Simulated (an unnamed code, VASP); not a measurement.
**Two plane-wave programs on HfO2**

Contents of POSCAR:

```
HfO2
1.0
    3.6022291926      0.0000000000      0.0000000000
    0.0000000000      3.6022291926      0.0000000000
    0.0000000000      0.0000000000      5.2834350617
Hf O
2 4
Direct
    0.5000000000      0.5000000000      0.5000000000
    0.0000000000      0.0000000000      0.0000000000
    0.0000000000      0.5000000000      0.6896671966
    0.5000000000      0.0000000000      0.8103328034
    0.5000000000      0.0000000000      0.3103328034
    0.0000000000      0.5000000000      0.1896671966
```

File INCAR.step1:

```
SYSTEM = HfO2
PREC     = Accurate       ! precision mode
ENCUT    = 660            ! plane-wave cutoff, eV
ISMEAR   = 0              ! smearing method
SIGMA    = 0.02           ! smearing width, eV
LREAL    = .False.        ! projectors in reciprocal space
LASPH    = .True.         ! aspherical terms in the spheres
NELM     = 200            ! most SCF steps
LMAXMIX  = 4              ! l up to which the mixer works
LDAU     = .True.         ! DFT+U
LDAUTYPE = 2            
LDAUL    = 2 -1           ! shell
LDAUU    = 3 0            ! U, eV
LDAUJ    = 0 0          
NBANDS   = 31             ! bands
GGA      = PE             ! functional
ALGO     = Normal         ! electronic algorithm
EDIFF    = 1E-5           ! SCF threshold, eV
LWAVE    = .True.         ! write WAVECAR
LCHARG   = .False.        ! write CHGCAR
GGA_COMPAT= .False.
```

Contents of INCAR.step2:

```
SYSTEM = HfO2
PREC     = Accurate       ! precision mode
ENCUT    = 660            ! plane-wave cutoff, eV
EDIFF    = 1E-6           ! SCF threshold, eV
ISMEAR   = 0              ! smearing method
SIGMA    = 0.02           ! smearing width, eV
LREAL    = .False.        ! projectors in reciprocal space
LASPH    = .True.         ! aspherical terms in the spheres
NELM     = 200            ! most SCF steps
ALGO     = Normal         ! electronic algorithm
ISIF     = 2              ! what is computed and relaxed
LWAVE    = .False.        ! write WAVECAR
LCHARG   = .False.        ! write CHGCAR
LMAXMIX  = 4              ! l up to which the mixer works
LDAU     = .True.         ! DFT+U
LDAUTYPE = 2            
LDAUL    = 2 -1           ! shell
LDAUU    = 3 0            ! U, eV
LDAUJ    = 0 0          
LDAUPRINT= 1            
METAGGA  = R2SCAN         ! meta-GGA
LMIXTAU  = .True.       
NBANDS   = 31             ! bands
ISTART   = 1            
GGA_COMPAT= .False.
```

File KPOINTS:

```
Automatic mesh
0
Gamma
  6 6 6
  0 0 0
```

Input for the unnamed code:

```yaml
crystal:
  lattice:
    - [3.6022291926, 0.0, 0.0]
    - [0.0, 3.6022291926, 0.0]
    - [0.0, 0.0, 5.2834350617]
  atoms:
    - { symbol: Hf, position: [0.5, 0.5, 0.5] }
    - { symbol: Hf, position: [0.0, 0.0, 0.0] }
    - { symbol: O, position: [0.0, 0.5, 0.6896671966] }
    - { symbol: O, position: [0.5, 0.0, 0.8103328034] }
    - { symbol: O, position: [0.5, 0.0, 0.3103328034] }
    - { symbol: O, position: [0.0, 0.5, 0.1896671966] }
basis:
  ecutwfc: 500
kpoints:
  mp_grid: { grid: [6, 6, 6] }
hamiltonian:
  xc: r2scan
  hubbard: { sites: [{ species: Hf, l: d, u_eff: 3.0 }], double_counting: fll }
scf:
  occupations: { method: gaussian, width: 0.02 }
output:
  forces: true
  eigenvalues: true
  stress: true
```

Alike in both runs: task single point; functional r2SCAN; k mesh 6 × 6 × 6; occupations gaussian, width 0.02 eV; no spin polarisation; Hubbard terms Hf d U = 3.0 eV.

|  | VASP | unnamed code |
| --- | --- | --- |
| version | VASP 6.6.1 | unnamed code |
| potentials or method | VASP PAW PBE potentials, release 64 (Hf_pv, O) | scalar-relativistic, plane waves, PAW |
| plane-wave cutoff (eV) | 660 | 500 |
| valence electrons in the cell | 44 | 76 |

VASP gave:

* gap on the k mesh at the Fermi level (eV): 5.62
* pressure (GPa): -0.3
* traceless stress, the component that is largest in VASP (GPa): -1.76
* rms of the force components (eV/Å): 0.187

Task: Estimate the unnamed code's values.

Result: gap on the k mesh at the Fermi level (eV): 5.77; pressure (GPa): -1.0; traceless stress, the component that is largest in VASP (GPa): -0.80; rms of the force components (eV/Å): 0.099.

VASP's potentials were made for PBE, not for r2SCAN. The programs project onto different local orbitals, so the same U acts differently, and such runs can settle in different states. Atom by atom the forces differ by 0.088 eV/Å (rms over components). VASP's potentials hold 44 valence electrons a cell and the unnamed code's 76, so a difference there can come from the potentials and not from the codes.

Neither program's run includes spin-orbit coupling.

Time and hardware:

- unnamed code: 11 s of wall time on 2 threads of an Arm Neoverse V2, started by `dft run input.yaml --threads 2 --pin off --max-ram 5120MiB --backend cpu --events-out ev --progress --plain --runs-dir out`.

Each time is that of a single run on a host shared with other jobs, which can slow it. A run may also have computed things that aren't shown. The unnamed code was a development build. These times show the scale of the cost.
